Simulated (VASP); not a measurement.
# SnSe in VASP: further runs

SnSe is run at these levels: r2SCAN; tasks: single point.

Everything below comes from runs of VASP 6.6.1. Logs are shortened: lines on timing, memory, paths and dates and some standing lists are left out, and cuts for length are marked.

## Step 1: The cell of the first run

The structure is tetragonal, space group I4mm (No. 107). The conventional cell has a = 4.257 Å, b = 4.257 Å, c = 6.020 Å, α = 90.00°, β = 90.00°, γ = 90.00°. Within 3.8 Å of Sn (site symmetry 4mm) lie 6 Se at 2.91 to 3.11 Å. Within 3.8 Å of Se (site symmetry 4mm) lie 6 Sn at 2.91 to 3.11 Å.

## Step 2: Single point, r2SCAN (atom 1 (Sn) moved by (+0.000, -0.100) A along [1 1 0] and z)

Contents of POSCAR:

```
SnSe
1.0
    0.0000000000      3.0100000000      3.0100000000
    3.0100000000      0.0000000000      3.0100000000
    3.0100000000      3.0100000000      0.0000000000
Sn Se
1 1
Direct
   -0.0166112957     -0.0166112957      0.0166112957
    0.5000000000      0.5000000000      0.5000000000
```

Contents of INCAR.step1:

```
SYSTEM = SnSe
  PREC = Accurate
  ENCUT = 520
  ISMEAR = 0
  SIGMA = 0.05
  LREAL = .FALSE.
  LASPH = .TRUE.
  NELM = 60
  NBANDS = 17
  GGA = PE
  ALGO = Normal
  EDIFF = 1E-4
  LWAVE = .TRUE.
  LCHARG = .FALSE.
```

Contents of INCAR.step2:

```
SYSTEM = SnSe
  PREC = Accurate
  ENCUT = 520
  EDIFF = 1E-7
  ISMEAR = 0
  SIGMA = 0.05
  LREAL = .FALSE.
  LASPH = .TRUE.
  NELM = 60
  ALGO = Normal
  ISIF = 2
  LWAVE = .FALSE.
  LCHARG = .FALSE.
  METAGGA = R2SCAN
  LMIXTAU = .TRUE.
  NBANDS = 17
  ISTART = 1
```

Contents of KPOINTS:

```
regular mesh
0
G
  10 10 10
  0 0 0
```

Potentials or basis: VASP PAW PBE potentials, release 64 (Sn_d, Se).

The run is started by

```console
> cat potpaw_PBE.64/Sn_d/POTCAR potpaw_PBE.64/Se/POTCAR > POTCAR
> cp INCAR.step1 INCAR
> mpirun -np 1 vasp_std > vasp.out
> cp INCAR.step2 INCAR
> mpirun -np 1 vasp_std > vasp.out
```

OUTCAR:

```text
SYSTEM = SnSe
   PREC = Accurate
   ENCUT = 520
   EDIFF = 1E-7
   ISMEAR = 0
   LREAL = .FALSE.
   LASPH = .TRUE.
   NELM = 60
   ISIF = 2
   METAGGA = R2SCAN
   ISTART = 1

 ion  position               nearest neighbor table
   1  0.983  0.983  0.017-   2 2.91   2 3.01   2 3.01   2 3.01   2 3.01   2 3.11
   2  0.500  0.500  0.500-   1 2.91   1 3.01   1 3.01   1 3.01   1 3.01   1 3.11

  LATTYP: Found a face centered cubic cell.
 ALAT       =     6.0200000000

  Lattice vectors:

 A1 = (   0.0000000000,   3.0100000000,   3.0100000000)
 A2 = (   3.0100000000,   0.0000000000,   3.0100000000)
 A3 = (   3.0100000000,   3.0100000000,   0.0000000000)

Analysis of symmetry for initial positions (statically):
=====================================================================
 Subroutine PRICEL returns:
 Original cell was already a primitive cell.

 Routine SETGRP: Setting up the symmetry group for a
 face centered cubic supercell.

 Subroutine GETGRP returns: Found  8 space group operations
 (whereof  8 operations were pure point group operations)
 out of a pool of 48 trial point group operations.

The static configuration has the point symmetry C_4v.

Analysis of symmetry for dynamics (positions and initial velocities):
=====================================================================
 Subroutine PRICEL returns:
 Original cell was already a primitive cell.

 Routine SETGRP: Setting up the symmetry group for a
 face centered cubic supercell.

 Subroutine GETGRP returns: Found  8 space group operations
 (whereof  8 operations were pure point group operations)
 out of a pool of 48 trial point group operations.

The dynamic configuration has the point symmetry C_4v.

 Subroutine INISYM returns: Found  8 space group operations
 (whereof  8 operations are pure point group operations),
 and found     1 'primitive' translations

----------------------------------------------------------------------------------------

                                     Primitive cell

  volume of cell :      54.5418

  direct lattice vectors                    reciprocal lattice vectors
     0.000000000  3.010000000  3.010000000    -0.166112957  0.166112957  0.166112957
     3.010000000  0.000000000  3.010000000     0.166112957 -0.166112957  0.166112957
     3.010000000  3.010000000  0.000000000     0.166112957  0.166112957 -0.166112957

  length of vectors
     4.256782823  4.256782823  4.256782823     0.287716081  0.287716081  0.287716081

  position of ions in fractional coordinates (direct lattice)
     0.983388704  0.983388704  0.016611296
     0.500000000  0.500000000  0.500000000

  ion indices of the primitive-cell ions
   primitive index   ion index
                 1           1
                 2           2

----------------------------------------------------------------------------------------

 KPOINTS: regular mesh

Automatic generation of k-mesh.
 Grid dimensions read from file:
 generate k-points for:   10   10   10

 Generating k-lattice:

  Cartesian coordinates                     Fractional coordinates (reciprocal lattice)
    -0.016611296  0.016611296  0.016611296     0.100000000  0.000000000  0.000000000
     0.016611296 -0.016611296  0.016611296     0.000000000  0.100000000  0.000000000
     0.016611296  0.016611296 -0.016611296     0.000000000  0.000000000  0.100000000

  Length of vectors
     0.028771608  0.028771608  0.028771608

  Shift w.r.t. Gamma in fractional coordinates (k-lattice)
     0.000000000  0.000000000  0.000000000

 Subroutine IBZKPT returns following result:
 ===========================================

 Found    102 irreducible k-points:

 Following reciprocal coordinates:
            Coordinates               Weight
  0.000000  0.000000  0.000000      1.000000
  0.100000  0.000000  0.000000      8.000000
  0.200000  0.000000  0.000000      8.000000
  0.300000  0.000000  0.000000      8.000000
  0.400000  0.000000  0.000000      8.000000
  0.500000  0.000000  0.000000      4.000000
[... 16 lines left out ...]
 -0.100000  0.100000  0.000000      4.000000
  0.000000 -0.100000  0.100000      8.000000
 [... further k-points ...]
   k-points           NKPTS =    102   k-points in BZ     NKDIM =    102   number of bands    NBANDS=     17
   number of dos      NEDOS =    301   number of ions     NIONS =      2
   total plane-waves  NPLWV =  32768
   dimension x,y,z NGX =    32 NGY =   32 NGZ =   32
   dimension x,y,z NGXF=    64 NGYF=   64 NGZF=   64
   ions per type =               1   1
   NGX,Y,Z   is equivalent  to a cutoff of  12.50, 12.50, 12.50 a.u.
   NGXF,Y,Z  is equivalent  to a cutoff of  24.99, 24.99, 24.99 a.u.
 SYSTEM =  SnSe
   PREC   = accura    normal or accurate (medium, high low for compatibility)
   ISTART =      1    job   : 0-new  1-cont  2-samecut
   ICHARG =      0    charge: 1-file 2-atom 10-const
   ISPIN  =      1    spin polarized calculation?
   LNONCOLLINEAR =      F non collinear calculations
   LSORBIT =      F    spin-orbit coupling
   LASPH  =      T    aspherical Exc in radial PAW
   ENCUT  =  520.0 eV  38.22 Ry    6.18 a.u.   7.91  7.91  7.91*2*pi/ulx,y,z
   NELM   =     60;   NELMIN=  2; NELMDL=  0     # of ELM steps
   EDIFF  = 0.1E-06   stopping-criterion for ELM
   LREAL  =      F    real-space projection
   EDIFFG = 0.1E-05   stopping-criterion for IOM
   NSW    =      0    number of steps for IOM
   IBRION =     -1    ionic relax: 0-MD 1-quasi-New 2-CG
   NFREE  =      0    steps in history (QN), initial steepest desc. (CG)
   ISIF   =      2    stress and relaxation
   ISYM   =      2    0-nonsym 1-usesym 2-fastsym
   POTIM  = 0.5000    time-step for ionic-motion
   TEBEG  =    0.0;   TEEND  =   0.0 temperature during run
   PSTRESS=    0.0 pullay stress
   NELECT =      20.0000    total number of electrons
   NUPDOWN=      -1.0000    fix difference up-down
   EMIN   =  10.00;   EMAX   =-10.00  energy-range for DOS
   EFERMI =   0.00;   METHOD = LEGACY
   ISMEAR =     0;   SIGMA  =   0.05  broadening in eV -4-tet -1-fermi 0-gaus
   EFERMI_NEDOS =   21; number of points for ismear=-14 and -15
   IALGO  =     38    algorithm
   IMIX   =      4    mixing-type and parameters
     AMIX     =   0.40;   BMIX     =  1.00
     AMIX_MAG =   1.60;   BMIX_MAG =  1.00
  volume/ion in A,a.u.               =      27.27       184.03
  Fermi-wavevector in a.u.,A,eV,Ry     =   1.171768  2.214321 18.681350  1.373040
  Thomas-Fermi vector in A             =   2.308207
   LORBIT       =      0    0 simple, 1 ext, 2 COOP (PROOUT), +10 PAW based schemes
   METAGGA = R2SCAN    functional components
   LHFCALC =     F    Hartree Fock is set to
   AEXX    =    0.0000 exact exchange contribution
   IVDW    =     0    specifies the selected vdW correction
   LEPSILON=     F    determine dielectric tensor
   LRPA    =     F    only Hartree local field effects (RPA)
 non-spin polarized calculation
 Gauss-broadening in eV      SIGMA  =   0.05
  energy-cutoff  :      520.00
  volume of cell :       54.54
 maximum number of plane-waves:      1479
   NGX = 15   NGY = 15   NGZ = 15

 number of electron      20.0000005 magnetization

 Free energy of the ion-electron system (eV)
  ---------------------------------------------------
  ext. energy  EPLUGINS =         0.00000000
  ---------------------------------------------------
  free energy    TOTEN  =       -39.87618337 eV

  energy without entropy =      -39.87618337  energy(sigma->0) =      -39.87618337

 E-fermi :   5.9237     XC(G=0): -10.1849

 val. band max:        5.6819297511   @ k =   0.5000   0.0000   0.0000
 cond. band min:       6.1916787918   @ k =   0.5000   0.0000   0.0000
 fundamental gap:      0.5097490406
 Fermi energy:         5.9237017302

 k-point     1 :       0.0000    0.0000    0.0000
  band No.  band energies     occupation
      1     -16.8303      2.00000
      2     -16.8283      2.00000
      3     -16.8282      2.00000
      4     -16.8255      2.00000
      5     -16.8255      2.00000
      6      -9.0242      2.00000
[... 9 lines left out ...]
     16      11.8342      0.00000
     17      14.0317      0.00000

 k-point     2 :       0.1000    0.0000    0.0000
  band No.  band energies     occupation
      1     -16.8309      2.00000
      2     -16.8291      2.00000
      3     -16.8274      2.00000
      4     -16.8249      2.00000
      5     -16.8245      2.00000
      6      -8.9506      2.00000
[... 9 lines left out ...]
     16      12.0392      0.00000
     17      14.7679      0.00000

 k-point     3 :       0.2000    0.0000    0.0000
  band No.  band energies     occupation
      1     -16.8328      2.00000
      2     -16.8313      2.00000
      3     -16.8260      2.00000
      4     -16.8224      2.00000
      5     -16.8214      2.00000
      6      -8.7437      2.00000
[... 9 lines left out ...]
     16      12.6620      0.00000
     17      16.4093      0.00000

 k-point     4 :       0.3000    0.0000    0.0000
  band No.  band energies     occupation
      1     -16.8355      2.00000
      2     -16.8342      2.00000
      3     -16.8249      2.00000
      4     -16.8186      2.00000
      5     -16.8174      2.00000
      6      -8.4512      2.00000
[... 9 lines left out ...]
     16      13.6719      0.00000
     17      18.0795      0.00000
[... 343 lines left out ...]
      1     -16.8341      2.00000
      2     -16.8323      2.00000
      3     -16.8261      2.00000
      4     -16.8217      2.00000
      5     -16.8183      2.00000
      6      -8.5949      2.00000
[... 9 lines left out ...]
     16      14.0235      0.00000
     17      15.6567      0.00000

 k-point    23 :      -0.1000    0.1000    0.0000
  band No.  band energies     occupation
      1     -16.8326      2.00000
      2     -16.8299      2.00000
      3     -16.8251      2.00000
      4     -16.8241      2.00000
      5     -16.8236      2.00000
      6      -8.8325      2.00000
[... 9 lines left out ...]
     16      12.9277      0.00000
     17      14.6719      0.00000

 k-point    24 :       0.0000   -0.1000    0.1000
  band No.  band energies     occupation
      1     -16.8318      2.00000
      2     -16.8300      2.00000
      3     -16.8274      2.00000
      4     -16.8242      2.00000
      5     -16.8218      2.00000
      6      -8.8322      2.00000
[... 9 lines left out ...]
     16      12.9143      0.00000
     17      14.6475      0.00000

 [... further k-points ...]

------------------------ aborting loop because EDIFF is reached ----------------------------------------

  FORCE on cell =-STRESS in cart. coord.  units (eV):
  Direction    XX          YY          ZZ          XY          YZ          ZX
  --------------------------------------------------------------------------------------
  -------------------------------------------------------------------------------------
  Total        0.0168008      0.0168008      0.0940518      0.0000000      0.0000000      0.0000000
  in kB        0.4935274      0.4935274      2.7627924      0.0000000      0.0000000      0.0000000
  external PRESSURE =       1.2499491 kB  Pullay stress =       0.0000000 kB

 VOLUME and BASIS-vectors are now :
 -----------------------------------------------------------------------------
  energy-cutoff  :      520.00
  volume of cell :       54.54
      direct lattice vectors                 reciprocal lattice vectors
     0.000000000  3.010000000  3.010000000    -0.166112957  0.166112957  0.166112957
     3.010000000  0.000000000  3.010000000     0.166112957 -0.166112957  0.166112957
     3.010000000  3.010000000  0.000000000     0.166112957  0.166112957 -0.166112957

 POSITION                                       TOTAL-FORCE (eV/Angst)
 -----------------------------------------------------------------------------------
      3.01000      3.01000      5.92000         0.000000      0.000000     -0.021937
      3.01000      3.01000      3.01000         0.000000      0.000000      0.021937
 -----------------------------------------------------------------------------------
    total drift:                               -0.000009     -0.000009     -0.000028

  FREE ENERGIE OF THE ION-ELECTRON SYSTEM (eV)
  ---------------------------------------------------
  free  energy   TOTEN  =       -39.8761833737 eV

  energy  without entropy=      -39.8761833737  energy(sigma->0) =      -39.87618337
```

Wall time 3.7 min (1 thread of Intel Xeon Platinum 8488C (Sapphire Rapids), shared host); peak memory 0.25 GiB.

Results:

```
Free energy            : -39.8762 eV
Pressure               : 0.1 GPa
Largest force          : 0.022 eV/Å
Band gap on the k mesh : 0.51 eV
```

Forces on the atoms (eV/Å):
```
Sn   0.000  0.000 -0.022
Se   0.000  0.000  0.022
```

Caveat: the cell differs from its parent crystal (atom 1 (Sn) moved by (+0.000, -0.100) A along [1 1 0] and z); semilocal functionals underestimate gaps, and a narrow one can read as zero; the PAW data sets were made with another functional, which shifts forces and pressure a little; spin-orbit coupling is left out, which moves the levels of the heavy elements.

## Step 3: Single point, r2SCAN (+0.000) A along [1 1 0] and z)

Changes to POSCAR since step 2:

```diff
@@ -8,3 +8,3 @@
 Direct
-   -0.0166112957     -0.0166112957      0.0166112957
+    0.0000000000      0.0000000000     -0.0234919196
     0.5000000000      0.5000000000      0.5000000000
```

Contents of INCAR.step1:

```
PREC = Accurate
ENCUT = 520
ISMEAR = 0
SIGMA = 0.05
LREAL = F
LASPH = T
NELM = 80
NBANDS = 17
GGA = PE
ALGO = Normal
EDIFF = 1E-4
LWAVE = T
LCHARG = F
```

Contents of INCAR.step2:

```
PREC = Accurate
ENCUT = 520
EDIFF = 1E-6
ISMEAR = 0
SIGMA = 0.05
LREAL = F
LASPH = T
NELM = 80
ALGO = Normal
ISIF = 2
LWAVE = F
LCHARG = F
METAGGA = R2SCAN
LMIXTAU = T
NBANDS = 17
ISTART = 1
```

Contents of KPOINTS:

```
regular mesh
0
Gamma
  10 10 10
```

Potentials or basis: VASP PAW PBE potentials, release 64 (Sn_d, Se).

The run is started by

```console
> cat potpaw_PBE.64/Sn_d/POTCAR potpaw_PBE.64/Se/POTCAR > POTCAR
> cp INCAR.step1 INCAR
> mpirun -np 1 vasp_std > vasp.out
> cp INCAR.step2 INCAR
> mpirun -np 1 vasp_std > vasp.out
```

Run time: 5 min. Hardware: 1 thread of Intel Xeon Platinum 8488C (Sapphire Rapids), shared host; peak memory 0.3 GiB.

Results (log left out):

| Property | Result |
| --- | --- |
| Free energy | -39.8762 eV |
| Pressure | 0.1 GPa |
| Largest force | 0.023 eV/Å |
| Band gap on the k mesh | 0.42 eV |

Forces on the atoms (eV/Å):
```
Sn  -0.016 -0.016  0.000
Se   0.016  0.016  0.000
```

Stress tensor (GPa, compression positive):
```
0.16 0.10 0.00
0.10 0.16 0.00
0.00 0.00 0.05
```

Levels at points of the mesh, in eV from the valence-band top:
```tsv
k point	band 6	band 7	band 8	band 9	band 10	band 11	band 12	band 13	band 14	band 15
(0.00, 0.00, 0.00)	-14.75	-5.26	-2.68	-2.65	-2.65	4.26	4.26	4.35	6.02	6.11
(0.50, 0.00, 0.00)	-13.77	-8.60	-2.41	-2.41	0.00	0.42	1.16	1.18	8.53	10.38
(0.00, 0.00, 0.50)	-13.78	-8.57	-2.43	-2.39	-0.08	0.50	1.13	1.16	8.52	10.43
(0.50, 0.50, 0.00)	-13.48	-6.38	-5.96	-4.14	-4.08	3.01	5.46	5.54	6.14	10.60
(0.00, 0.50, 0.50)	-13.48	-6.51	-5.83	-4.11	-4.11	3.05	5.47	5.49	6.15	10.60
```

Caveat: the cell differs from its parent crystal (+0.000) A along [1 1 0] and z); semilocal functionals underestimate gaps, and a narrow one can read as zero; the PAW data sets were made with another functional, which shifts forces and pressure a little; spin-orbit coupling is left out, which moves the levels of the heavy elements.
